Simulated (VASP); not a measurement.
# Ca (Pm-3m) in VASP: single point with LDA

Aim: the single point of Ca with LDA.

Everything below comes from runs of VASP 6.6.1. Logs are shortened: lines on timing, memory, paths and dates and some standing lists are left out, and cuts for length are marked.

**1. The cell of the first run**

It takes space group Pm-3m (No. 221, cubic). Conventional cell: a = 3.489 Å, b = 3.489 Å, c = 3.489 Å, α = 90.00°, β = 90.00°, γ = 90.00°. Ca (site symmetry m-3m) has 6 Ca at 3.49 Å within 4.6 Å.

This isn't the form of Ca at room conditions, which is fcc.

**2. Single point, LDA**

INCAR reads:

```
SYSTEM = Ca
ALGO = Normal ; EDIFF = 1E-6
ENCUT = 500 ; GGA = CA
GGA_COMPAT = .False. ; ISIF = 2
ISMEAR = 0 ; LASPH = .True.
LCHARG = .False. ; LREAL = .False.
LWAVE = .False. ; NBANDS = 11
NELM = 120 ; PREC = Accurate
SIGMA = 0.1
```

KPOINTS reads:

```
k-points
0
Gamma
  6 6 6
  0 0 0
```

POSCAR reads:

```
Ca
1.0
    3.4886563400      0.0000000000      0.0000000000
    0.0000000000      3.4886563400      0.0000000000
    0.0000000000      0.0000000000      3.4886563400
Ca
1
Direct
    0.0000000000      0.0000000000      0.0000000000
```

Potentials or basis: VASP PAW LDA potentials, release 64 (Ca_sv).

Started as:

```bash
cat potpaw_LDA.64/Ca_sv/POTCAR > POTCAR
mpirun -np 1 vasp_std > vasp.out
```

OUTCAR:

```text
SYSTEM = Ca
   EDIFF = 1E-6
   ENCUT = 500
   GGA = CA
   ISIF = 2
   ISMEAR = 0
   LASPH = .True.
   LREAL = .False.
   NELM = 120
   PREC = Accurate

 ion  position               nearest neighbor table
   1  0.000  0.000  0.000-

  LATTYP: Found a simple cubic cell.
 ALAT       =     3.4886563400

  Lattice vectors:

 A1 = (   3.4886563400,   0.0000000000,   0.0000000000)
 A2 = (   0.0000000000,   3.4886563400,   0.0000000000)
 A3 = (   0.0000000000,   0.0000000000,   3.4886563400)

Analysis of symmetry for initial positions (statically):
=====================================================================
 Subroutine PRICEL returns:
 Original cell was already a primitive cell.

 Routine SETGRP: Setting up the symmetry group for a
 simple cubic supercell.

 Subroutine GETGRP returns: Found 48 space group operations
 (whereof 48 operations were pure point group operations)
 out of a pool of 48 trial point group operations.

The static configuration has the point symmetry O_h .

Analysis of symmetry for dynamics (positions and initial velocities):
=====================================================================
 Subroutine PRICEL returns:
 Original cell was already a primitive cell.

 Routine SETGRP: Setting up the symmetry group for a
 simple cubic supercell.

 Subroutine GETGRP returns: Found 48 space group operations
 (whereof 48 operations were pure point group operations)
 out of a pool of 48 trial point group operations.

The dynamic configuration has the point symmetry O_h .

 Subroutine INISYM returns: Found 48 space group operations
 (whereof 48 operations are pure point group operations),
 and found     1 'primitive' translations

----------------------------------------------------------------------------------------

                                     Primitive cell

  volume of cell :      42.4595

  direct lattice vectors                    reciprocal lattice vectors
     3.488656340  0.000000000  0.000000000     0.286643310  0.000000000  0.000000000
     0.000000000  3.488656340  0.000000000     0.000000000  0.286643310  0.000000000
     0.000000000  0.000000000  3.488656340     0.000000000  0.000000000  0.286643310

  length of vectors
     3.488656340  3.488656340  3.488656340     0.286643310  0.286643310  0.286643310

  position of ions in fractional coordinates (direct lattice)
     0.000000000  0.000000000  0.000000000

  ion indices of the primitive-cell ions
   primitive index   ion index
                 1           1

----------------------------------------------------------------------------------------

 KPOINTS: k-points

Automatic generation of k-mesh.
 Grid dimensions read from file:
 generate k-points for:    6    6    6

 Generating k-lattice:

  Cartesian coordinates                     Fractional coordinates (reciprocal lattice)
     0.047773885  0.000000000  0.000000000     0.166666667  0.000000000  0.000000000
     0.000000000  0.047773885  0.000000000     0.000000000  0.166666667  0.000000000
     0.000000000  0.000000000  0.047773885     0.000000000  0.000000000  0.166666667

  Length of vectors
     0.047773885  0.047773885  0.047773885

  Shift w.r.t. Gamma in fractional coordinates (k-lattice)
     0.000000000  0.000000000  0.000000000

 Subroutine IBZKPT returns following result:
 ===========================================

 Found     20 irreducible k-points:

 Following reciprocal coordinates:
            Coordinates               Weight
  0.000000  0.000000  0.000000      1.000000
  0.166667  0.000000  0.000000      6.000000
  0.333333  0.000000  0.000000      6.000000
  0.500000  0.000000  0.000000      3.000000
  0.166667  0.166667  0.000000     12.000000
  0.333333  0.166667  0.000000     24.000000
[... 12 lines left out ...]
  0.500000  0.500000  0.333333      6.000000
  0.500000  0.500000  0.500000      1.000000
   k-points           NKPTS =     20   k-points in BZ     NKDIM =     20   number of bands    NBANDS=     11
   number of dos      NEDOS =    301   number of ions     NIONS =      1
   total plane-waves  NPLWV =  21952
   dimension x,y,z NGX =    28 NGY =   28 NGZ =   28
   dimension x,y,z NGXF=    56 NGYF=   56 NGZF=   56
   ions per type =               1
   NGX,Y,Z   is equivalent  to a cutoff of  13.34, 13.34, 13.34 a.u.
   NGXF,Y,Z  is equivalent  to a cutoff of  26.69, 26.69, 26.69 a.u.
 SYSTEM =  Ca
   PREC   = accura    normal or accurate (medium, high low for compatibility)
   ISTART =      0    job   : 0-new  1-cont  2-samecut
   ICHARG =      2    charge: 1-file 2-atom 10-const
   ISPIN  =      1    spin polarized calculation?
   LNONCOLLINEAR =      F non collinear calculations
   LSORBIT =      F    spin-orbit coupling
   LASPH  =      T    aspherical Exc in radial PAW
   ENCUT  =  500.0 eV  36.75 Ry    6.06 a.u.   6.36  6.36  6.36*2*pi/ulx,y,z
   NELM   =    120;   NELMIN=  2; NELMDL= -5     # of ELM steps
   EDIFF  = 0.1E-05   stopping-criterion for ELM
   LREAL  =      F    real-space projection
   EDIFFG = 0.1E-04   stopping-criterion for IOM
   NSW    =      0    number of steps for IOM
   IBRION =     -1    ionic relax: 0-MD 1-quasi-New 2-CG
   NFREE  =      0    steps in history (QN), initial steepest desc. (CG)
   ISIF   =      2    stress and relaxation
   ISYM   =      2    0-nonsym 1-usesym 2-fastsym
   POTIM  = 0.5000    time-step for ionic-motion
   TEBEG  =    0.0;   TEEND  =   0.0 temperature during run
   PSTRESS=    0.0 pullay stress
   NELECT =      10.0000    total number of electrons
   NUPDOWN=      -1.0000    fix difference up-down
   EMIN   =  10.00;   EMAX   =-10.00  energy-range for DOS
   EFERMI =   0.00;   METHOD = LEGACY
   ISMEAR =     0;   SIGMA  =   0.10  broadening in eV -4-tet -1-fermi 0-gaus
   EFERMI_NEDOS =   21; number of points for ismear=-14 and -15
   IALGO  =     38    algorithm
   IMIX   =      4    mixing-type and parameters
     AMIX     =   0.40;   BMIX     =  1.00
     AMIX_MAG =   1.60;   BMIX_MAG =  1.00
  volume/ion in A,a.u.               =      42.46       286.53
  Fermi-wavevector in a.u.,A,eV,Ry     =   1.010997  1.910508 13.906725  1.022115
  Thomas-Fermi vector in A             =   2.144020
   LORBIT       =      0    0 simple, 1 ext, 2 COOP (PROOUT), +10 PAW based schemes
   GGA     = CA    functional components
   LHFCALC =     F    Hartree Fock is set to
   AEXX    =    0.0000 exact exchange contribution
   IVDW    =     0    specifies the selected vdW correction
   LEPSILON=     F    determine dielectric tensor
   LRPA    =     F    only Hartree local field effects (RPA)
 non-spin polarized calculation
 Gauss-broadening in eV      SIGMA  =   0.10
  energy-cutoff  :      500.00
  volume of cell :       42.46
 maximum number of plane-waves:      1108
 NGX is ok and might be reduce to    28

 number of electron      10.0000000 magnetization

 number of electron       9.9999999 magnetization

 Free energy of the ion-electron system (eV)
  ---------------------------------------------------
  ext. energy  EPLUGINS =         0.00000000
  ---------------------------------------------------
  free energy    TOTEN  =        -1.81637598 eV

  energy without entropy =       -1.80937514  energy(sigma->0) =       -1.81287556

 E-fermi :   1.4827     XC(G=0):  -7.9231

 val. band max:        1.4508603980   @ k =   0.5000   0.5000   0.1667
 cond. band min:       1.7978114177   @ k =   0.5000   0.3333   0.3333
 fundamental gap:      0.3469510197
 Fermi energy:         1.4827085739

 k-point     1 :       0.0000    0.0000    0.0000
  band No.  band energies     occupation
      1     -40.0735      2.00000
      2     -21.2453      2.00000
      3     -21.2453      2.00000
      4     -21.2453      2.00000
      5      -2.2112      2.00000
      6       2.3510      0.00000
      7       2.3510      0.00000
      8       5.6805      0.00000
      9       5.6805      0.00000
     10       5.6805      0.00000
     11      10.3365      0.00000

 k-point     2 :       0.1667    0.0000    0.0000
  band No.  band energies     occupation
      1     -40.0682      2.00000
      2     -21.3048      2.00000
      3     -21.2403      2.00000
      4     -21.2403      2.00000
      5      -1.8182      2.00000
      6       2.4579      0.00000
      7       2.4637      0.00000
      8       5.2934      0.00000
      9       5.2934      0.00000
     10       5.7085      0.00000
     11       8.5554      0.00000

 k-point     3 :       0.3333    0.0000    0.0000
  band No.  band energies     occupation
      1     -40.0577      2.00000
      2     -21.4217      2.00000
      3     -21.2303      2.00000
      4     -21.2303      2.00000
      5      -0.7503      2.00000
      6       2.1947      0.00000
      7       2.7083      0.00000
      8       4.6886      0.00000
      9       4.6886      0.00000
     10       5.7653      0.00000
     11       7.0503      0.00000

 k-point     4 :       0.5000    0.0000    0.0000
  band No.  band energies     occupation
      1     -40.0524      2.00000
      2     -21.4791      2.00000
      3     -21.2253      2.00000
      4     -21.2253      2.00000
      5       0.4017      2.00000
      6       1.2372      1.99948
      7       2.8423      0.00000
      8       4.4369      0.00000
      9       4.4369      0.00000
     10       5.7941      0.00000
     11       6.8717      0.00000

 k-point     5 :       0.1667    0.1667    0.0000
  band No.  band energies     occupation
      1     -40.0630      2.00000
      2     -21.3015      2.00000
      3     -21.2968      2.00000
      4     -21.2354      2.00000
      5      -1.4344      2.00000
      6       2.5491      0.00000
      7       2.6413      0.00000
      8       4.8036      0.00000
      9       5.2611      0.00000
     10       5.4244      0.00000
     11       9.0495      0.00000
[... 155 lines left out ...]
 k-point    17 :       0.3333    0.3333    0.3333
  band No.  band energies     occupation
      1     -40.0270      2.00000
      2     -21.3851      2.00000
      3     -21.3791      2.00000
      4     -21.3791      2.00000
      5       1.3614      1.91370
      6       2.8956      0.00000
      7       2.8956      0.00000
      8       4.6155      0.00000
      9       4.6155      0.00000
     10       4.6502      0.00000
     11       8.9088      0.00000

 k-point    18 :       0.5000    0.3333    0.3333
  band No.  band energies     occupation
      1     -40.0220      2.00000
      2     -21.4351      2.00000
      3     -21.3764      2.00000
      4     -21.3726      2.00000
      5       1.7978      0.00001
      6       2.5925      0.00000
      7       2.7040      0.00000
      8       4.6176      0.00000
      9       4.7120      0.00000
     10       6.2741      0.00000
     11       7.0227      0.00000

 k-point    19 :       0.5000    0.5000    0.3333
  band No.  band energies     occupation
      1     -40.0169      2.00000
      2     -21.4279      2.00000
      3     -21.4279      2.00000
      4     -21.3680      2.00000
      5       1.9502      0.00000
      6       2.5400      0.00000
      7       2.5400      0.00000
      8       4.6740      0.00000
      9       6.4385      0.00000
     10       6.6650      0.00000
     11       6.6650      0.00000

 k-point    20 :       0.5000    0.5000    0.5000
  band No.  band energies     occupation
      1     -40.0119      2.00000
      2     -21.4209      2.00000
      3     -21.4209      2.00000
      4     -21.4209      2.00000
      5       2.2677      0.00000
      6       2.2677      0.00000
      7       2.2677      0.00000
      8       6.4553      0.00000
      9       6.4553      0.00000
     10       7.1652      0.00000
     11       7.1652      0.00000

------------------------ aborting loop because EDIFF is reached ----------------------------------------

  FORCE on cell =-STRESS in cart. coord.  units (eV):
  Direction    XX          YY          ZZ          XY          YZ          ZX
  --------------------------------------------------------------------------------------
  -------------------------------------------------------------------------------------
  Total       -0.2766112     -0.2766112     -0.2766112      0.0000000      0.0000000     -0.0000000
  in kB      -10.4377245    -10.4377245    -10.4377245      0.0000000      0.0000000     -0.0000000
  external PRESSURE =     -10.4377245 kB  Pullay stress =       0.0000000 kB

 VOLUME and BASIS-vectors are now :
 -----------------------------------------------------------------------------
  energy-cutoff  :      500.00
  volume of cell :       42.46
      direct lattice vectors                 reciprocal lattice vectors
     3.488656340  0.000000000  0.000000000     0.286643310  0.000000000  0.000000000
     0.000000000  3.488656340  0.000000000     0.000000000  0.286643310  0.000000000
     0.000000000  0.000000000  3.488656340     0.000000000  0.000000000  0.286643310

 POSITION                                       TOTAL-FORCE (eV/Angst)
 -----------------------------------------------------------------------------------
      0.00000      0.00000      0.00000         0.000000      0.000000      0.000000
 -----------------------------------------------------------------------------------
    total drift:                               -0.000000      0.000000     -0.000000

  FREE ENERGIE OF THE ION-ELECTRON SYSTEM (eV)
  ---------------------------------------------------
  free  energy   TOTEN  =        -1.8163759816 eV

  energy  without entropy=       -1.8093751416  energy(sigma->0) =       -1.81287556
```

Wall time 4.9 s (1 thread of AMD EPYC 7R13 (Zen 3), shared host); peak memory 0.11 GiB.

Results:

- Free energy: -1.8164 eV
- Pressure: -1.0 GPa
- Band gap on the k mesh: zero (bands 5 and 6 overlap by 1.03 eV)

Levels at points of the mesh, in eV from the Fermi level:
```tsv
k point	band 1	band 2	band 3	band 4	band 5	band 6	band 7	band 8	band 9	band 10
(0.00, 0.00, 0.00)	-41.56	-22.73	-22.73	-22.73	-3.69	0.87	0.87	4.20	4.20	4.20
(0.50, 0.00, 0.00)	-41.54	-22.96	-22.71	-22.71	-1.08	-0.25	1.36	2.95	2.95	4.31
(0.50, 0.50, 0.00)	-41.51	-22.93	-22.93	-22.69	-0.24	0.96	2.59	2.59	3.25	3.25
(0.50, 0.50, 0.50)	-41.49	-22.90	-22.90	-22.90	0.78	0.78	0.78	4.97	4.97	5.68
```

The gap in the log of VASP goes by the Fermi energy; the results here count the filled bands.